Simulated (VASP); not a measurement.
# Os (Fd-3m) in VASP: further runs

Runs on Os. Level: r2SCAN. Tasks: single point.

Program: VASP 6.6.1. These are calculated values, not measurements. Logs are shortened: lines on timing, memory, paths and dates and some standing lists are left out, and cuts for length are marked.

### 1 The cell of the first run

Symmetry: Fd-3m, No. 227, cubic system. The conventional cell has a = 5.288 Å, b = 5.288 Å, c = 5.288 Å, α = 90.00°, β = 90.00°, γ = 90.00°. Within 3.0 Å of Os (site symmetry -43m) lie 4 Os at 2.29 Å.

This isn't the form of Os at room conditions, which is hcp.

### 2 Single point, r2SCAN (18.49 Å³/atom)

Input file POSCAR:

```
Os
1.0
    0.0000000000      2.6441065415      2.6441065415
    2.6441065415      0.0000000000      2.6441065415
    2.6441065415      2.6441065415      0.0000000000
Os
2
Direct
    0.1250000000      0.1250000000      0.1250000000
    0.8750000000      0.8750000000      0.8750000000
```

Input file INCAR.step1:

```
PREC     = Accurate       # precision mode
ENCUT    = 520            # plane-wave cutoff, eV
ISMEAR   = -1             # smearing method
SIGMA    = 0.1            # smearing width, eV
LREAL    = F              # projectors in reciprocal space
LASPH    = T              # aspherical terms in the spheres
NELM     = 100            # most SCF steps
NBANDS   = 15             # bands
GGA      = PE             # functional
ALGO     = Normal         # electronic algorithm
EDIFF    = 1E-4           # SCF threshold, eV
LWAVE    = T              # write WAVECAR
LCHARG   = F              # write CHGCAR
```

Input file INCAR.step2:

```
PREC     = Accurate       # precision mode
ENCUT    = 520            # plane-wave cutoff, eV
EDIFF    = 1E-6           # SCF threshold, eV
ISMEAR   = -1             # smearing method
SIGMA    = 0.1            # smearing width, eV
LREAL    = F              # projectors in reciprocal space
LASPH    = T              # aspherical terms in the spheres
NELM     = 100            # most SCF steps
ALGO     = Normal         # electronic algorithm
ISIF     = 2              # what is computed and relaxed
LWAVE    = F              # write WAVECAR
LCHARG   = F              # write CHGCAR
METAGGA  = R2SCAN         # meta-GGA
LMIXTAU  = T            
NBANDS   = 15             # bands
ISTART   = 1
```

Input file KPOINTS:

```
Automatic mesh
0
Gamma
  11 11 11
```

Potentials or basis: VASP PAW PBE potentials, release 64 (Os).

Launch:

```
$ cat potpaw_PBE.64/Os/POTCAR > POTCAR
$ cp INCAR.step1 INCAR
$ mpirun -np 1 vasp_std > vasp.out
$ cp INCAR.step2 INCAR
$ mpirun -np 1 vasp_std > vasp.out
```

OUTCAR:

```text
PREC = Accurate
   ENCUT = 520
   EDIFF = 1E-6
   ISMEAR = -1
   LREAL = F
   LASPH = T
   NELM = 100
   ISIF = 2
   METAGGA = R2SCAN
   ISTART = 1

 ion  position               nearest neighbor table
   1  0.125  0.125  0.125-   2 2.29   2 2.29   2 2.29   2 2.29
   2  0.875  0.875  0.875-   1 2.29   1 2.29   1 2.29   1 2.29

  LATTYP: Found a face centered cubic cell.
 ALAT       =     5.2882130830

  Lattice vectors:

 A1 = (   0.0000000000,   2.6441065415,   2.6441065415)
 A2 = (   2.6441065415,   0.0000000000,   2.6441065415)
 A3 = (   2.6441065415,   2.6441065415,   0.0000000000)

Analysis of symmetry for initial positions (statically):
=====================================================================
 Subroutine PRICEL returns:
 Original cell was already a primitive cell.

 Routine SETGRP: Setting up the symmetry group for a
 face centered cubic supercell.

 Subroutine GETGRP returns: Found 48 space group operations
 (whereof 12 operations were pure point group operations)
 out of a pool of 48 trial point group operations.

The static configuration has the point symmetry D_3d.
 The point group associated with its full space group is O_h .

Analysis of symmetry for dynamics (positions and initial velocities):
=====================================================================
 Subroutine PRICEL returns:
 Original cell was already a primitive cell.

 Routine SETGRP: Setting up the symmetry group for a
 face centered cubic supercell.

 Subroutine GETGRP returns: Found 48 space group operations
 (whereof 12 operations were pure point group operations)
 out of a pool of 48 trial point group operations.

The dynamic configuration has the point symmetry D_3d.
 The point group associated with its full space group is O_h .

 Subroutine INISYM returns: Found 48 space group operations
 (whereof 12 operations are pure point group operations),
 and found     1 'primitive' translations

----------------------------------------------------------------------------------------

                                     Primitive cell

  volume of cell :      36.9715

  direct lattice vectors                    reciprocal lattice vectors
     0.000000000  2.644106541  2.644106541    -0.189099793  0.189099793  0.189099793
     2.644106541  0.000000000  2.644106541     0.189099793 -0.189099793  0.189099793
     2.644106541  2.644106541  0.000000000     0.189099793  0.189099793 -0.189099793

  length of vectors
     3.739331331  3.739331331  3.739331331     0.327530449  0.327530449  0.327530449

  position of ions in fractional coordinates (direct lattice)
     0.125000000  0.125000000  0.125000000
     0.875000000  0.875000000  0.875000000

  ion indices of the primitive-cell ions
   primitive index   ion index
                 1           1
                 2           2

----------------------------------------------------------------------------------------

 KPOINTS: Automatic mesh

Automatic generation of k-mesh.
 Grid dimensions read from file:
 generate k-points for:   11   11   11

 Generating k-lattice:

  Cartesian coordinates                     Fractional coordinates (reciprocal lattice)
    -0.017190890  0.017190890  0.017190890     0.090909091  0.000000000  0.000000000
     0.017190890 -0.017190890  0.017190890     0.000000000  0.090909091  0.000000000
     0.017190890  0.017190890 -0.017190890     0.000000000  0.000000000  0.090909091

  Length of vectors
     0.029775495  0.029775495  0.029775495

  Shift w.r.t. Gamma in fractional coordinates (k-lattice)
     0.000000000  0.000000000  0.000000000

 Subroutine IBZKPT returns following result:
 ===========================================

 Found     56 irreducible k-points:

 Following reciprocal coordinates:
            Coordinates               Weight
  0.000000  0.000000  0.000000      1.000000
  0.090909  0.000000  0.000000      8.000000
  0.181818  0.000000  0.000000      8.000000
  0.272727  0.000000  0.000000      8.000000
  0.363636  0.000000  0.000000      8.000000
  0.454545  0.000000  0.000000      8.000000
[... 16 lines left out ...]
 -0.272727  0.181818  0.000000     24.000000
 -0.181818  0.181818  0.000000     12.000000
 [... further k-points ...]
   k-points           NKPTS =     56   k-points in BZ     NKDIM =     56   number of bands    NBANDS=     15
   number of dos      NEDOS =    301   number of ions     NIONS =      2
   total plane-waves  NPLWV =  21952
   dimension x,y,z NGX =    28 NGY =   28 NGZ =   28
   dimension x,y,z NGXF=    56 NGYF=   56 NGZF=   56
   ions per type =               2
   NGX,Y,Z   is equivalent  to a cutoff of  12.45, 12.45, 12.45 a.u.
   NGXF,Y,Z  is equivalent  to a cutoff of  24.90, 24.90, 24.90 a.u.
 SYSTEM =  unknown system
   PREC   = accura    normal or accurate (medium, high low for compatibility)
   ISTART =      1    job   : 0-new  1-cont  2-samecut
   ICHARG =      0    charge: 1-file 2-atom 10-const
   ISPIN  =      1    spin polarized calculation?
   LNONCOLLINEAR =      F non collinear calculations
   LSORBIT =      F    spin-orbit coupling
   LASPH  =      T    aspherical Exc in radial PAW
   ENCUT  =  520.0 eV  38.22 Ry    6.18 a.u.   6.95  6.95  6.95*2*pi/ulx,y,z
   NELM   =    100;   NELMIN=  2; NELMDL=  0     # of ELM steps
   EDIFF  = 0.1E-05   stopping-criterion for ELM
   LREAL  =      F    real-space projection
   EDIFFG = 0.1E-04   stopping-criterion for IOM
   NSW    =      0    number of steps for IOM
   IBRION =     -1    ionic relax: 0-MD 1-quasi-New 2-CG
   NFREE  =      0    steps in history (QN), initial steepest desc. (CG)
   ISIF   =      2    stress and relaxation
   ISYM   =      2    0-nonsym 1-usesym 2-fastsym
   POTIM  = 0.5000    time-step for ionic-motion
   TEBEG  =    0.0;   TEEND  =   0.0 temperature during run
   PSTRESS=    0.0 pullay stress
   NELECT =      16.0000    total number of electrons
   NUPDOWN=      -1.0000    fix difference up-down
   EMIN   =  10.00;   EMAX   =-10.00  energy-range for DOS
   EFERMI =   0.00;   METHOD = LEGACY
   ISMEAR =    -1;   SIGMA  =   0.10  broadening in eV -4-tet -1-fermi 0-gaus
   EFERMI_NEDOS =   21; number of points for ismear=-14 and -15
   IALGO  =     38    algorithm
   IMIX   =      4    mixing-type and parameters
     AMIX     =   0.40;   BMIX     =  1.00
     AMIX_MAG =   1.60;   BMIX_MAG =  1.00
  volume/ion in A,a.u.               =      18.49       124.75
  Fermi-wavevector in a.u.,A,eV,Ry     =   1.238300  2.340048 20.862996  1.533387
  Thomas-Fermi vector in A             =   2.372831
   LORBIT       =      0    0 simple, 1 ext, 2 COOP (PROOUT), +10 PAW based schemes
   METAGGA = R2SCAN    functional components
   LHFCALC =     F    Hartree Fock is set to
   AEXX    =    0.0000 exact exchange contribution
   IVDW    =     0    specifies the selected vdW correction
   LEPSILON=     F    determine dielectric tensor
   LRPA    =     F    only Hartree local field effects (RPA)
 non-spin polarized calculation
  energy-cutoff  :      520.00
  volume of cell :       36.97
 maximum number of plane-waves:      1010
   NGX = 13   NGY = 13   NGZ = 13

 number of electron      16.0000000 magnetization

 Free energy of the ion-electron system (eV)
  ---------------------------------------------------
  ext. energy  EPLUGINS =         0.00000000
  ---------------------------------------------------
  free energy    TOTEN  =      -103.09041761 eV

  energy without entropy =     -103.04306358  energy(sigma->0) =     -103.06674059

 E-fermi :   5.8794     XC(G=0): -12.9112

 val. band max:        5.8767817759   @ k =   0.4545   0.1818   0.0000
 cond. band min:       5.8801510216   @ k =   0.4545   0.2727   0.0909
 fundamental gap:      0.0033692457
 Fermi energy:         5.8793564243

 k-point     1 :       0.0000    0.0000    0.0000
  band No.  band energies     occupation
      1      -2.9143      2.00000
      2       0.5296      2.00000
      3       0.5296      2.00000
      4       1.5362      2.00000
      5       1.5362      2.00000
      6       1.5362      2.00000
      7       5.2412      1.99662
      8       5.2412      1.99662
      9       5.2412      1.99662
     10       9.2341      0.00000
     11       9.2341      0.00000
     12      18.4279      0.00000
     13      18.9047      0.00000
     14      19.7380      0.00000
     15      19.7380      0.00000

 k-point     2 :       0.0909    0.0000    0.0000
  band No.  band energies     occupation
      1      -2.7304      2.00000
      2       0.4362      2.00000
      3       0.4362      2.00000
      4       1.5108      2.00000
      5       1.7070      2.00000
      6       1.7070      2.00000
      7       5.0091      1.99967
      8       5.2057      1.99763
      9       5.2057      1.99763
     10       9.2131      0.00000
     11       9.2131      0.00000
     12      17.7528      0.00000
     13      18.9962      0.00000
     14      19.8063      0.00000
     15      19.8063      0.00000

 k-point     3 :       0.1818    0.0000    0.0000
  band No.  band energies     occupation
      1      -2.2090      2.00000
      2       0.3231      2.00000
      3       0.3231      2.00000
      4       1.4489      2.00000
      5       1.9758      2.00000
      6       1.9758      2.00000
      7       4.4548      2.00000
      8       5.1904      1.99796
      9       5.1904      1.99796
     10       9.1329      0.00000
     11       9.1329      0.00000
     12      16.5196      0.00000
     13      17.5609      0.00000
     14      19.7726      0.00000
     15      19.7727      0.00000
[... 343 lines left out ...]
 k-point    23 :      -0.2727    0.1818    0.0000
  band No.  band energies     occupation
      1      -0.5085      2.00000
      2       0.0513      2.00000
      3       0.6897      2.00000
      4       0.9200      2.00000
      5       1.6605      2.00000
      6       2.9053      2.00000
      7       4.3293      2.00000
      8       4.5801      2.00000
      9       6.5605      0.00220
     10       7.3366      0.00000
     11       9.5218      0.00000
     12      12.2235      0.00000
     13      14.3157      0.00000
     14      17.7076      0.00000
     15      17.8708      0.00000

 k-point    24 :      -0.1818    0.1818    0.0000
  band No.  band energies     occupation
      1      -1.1844      2.00000
      2      -0.0406      2.00000
      3       0.7583      2.00000
      4       1.0413      2.00000
      5       1.7158      2.00000
      6       2.8152      2.00000
      7       4.1282      2.00000
      8       4.5661      2.00000
      9       6.0620      0.27735
     10       7.9268      0.00000
     11       9.5858      0.00000
     12      14.5722      0.00000
     13      15.1355      0.00000
     14      17.7471      0.00000
     15      19.3365      0.00000

 [... further k-points ...]

------------------------ aborting loop because EDIFF is reached ----------------------------------------

  FORCE on cell =-STRESS in cart. coord.  units (eV):
  Direction    XX          YY          ZZ          XY          YZ          ZX
  --------------------------------------------------------------------------------------
  -------------------------------------------------------------------------------------
  Total        8.1505174      8.1505174      8.1505174     -0.0000000      0.0000000     -0.0000000
  in kB      353.2066842    353.2066842    353.2066842     -0.0000000      0.0000000     -0.0000000
  external PRESSURE =     353.2066842 kB  Pullay stress =       0.0000000 kB

 VOLUME and BASIS-vectors are now :
 -----------------------------------------------------------------------------
  energy-cutoff  :      520.00
  volume of cell :       36.97
      direct lattice vectors                 reciprocal lattice vectors
     0.000000000  2.644106541  2.644106541    -0.189099793  0.189099793  0.189099793
     2.644106541  0.000000000  2.644106541     0.189099793 -0.189099793  0.189099793
     2.644106541  2.644106541  0.000000000     0.189099793  0.189099793 -0.189099793

 POSITION                                       TOTAL-FORCE (eV/Angst)
 -----------------------------------------------------------------------------------
      0.66103      0.66103      0.66103        -0.000000      0.000000     -0.000000
      4.62719      4.62719      4.62719         0.000000     -0.000000      0.000000
 -----------------------------------------------------------------------------------
    total drift:                                0.000000     -0.000000     -0.000000

  FREE ENERGIE OF THE ION-ELECTRON SYSTEM (eV)
  ---------------------------------------------------
  free  energy   TOTEN  =      -103.0904176066 eV

  energy  without entropy=     -103.0430635828  energy(sigma->0) =     -103.06674059
```

Run time: 3.2 min. Hardware: 1 thread of Intel Xeon (Emerald Rapids), shared host; peak memory 0.18 GiB.

What came out:

| Property | Result |
| --- | --- |
| Free energy | -103.0904 eV |
| Pressure | 35.3 GPa |
| Band gap on the k mesh | zero (bands 8 and 9 overlap by 1.24 eV) |

Levels at points of the mesh, in eV from the Fermi level:
```csv
k point,band 5,band 6,band 7,band 8,band 9,band 10,band 11,band 12
"(0.00, 0.00, 0.00)",-4.34,-4.34,-0.64,-0.64,-0.64,3.35,3.35,12.55
```

Caveat: the cell stands under pressure; the PAW data sets were made with another functional, which shifts forces and pressure a little; spin-orbit coupling is left out, which moves the levels of the heavy elements.

[end of part 1 of 3]

The gap in the log of VASP goes by the Fermi energy; the results here count the filled bands.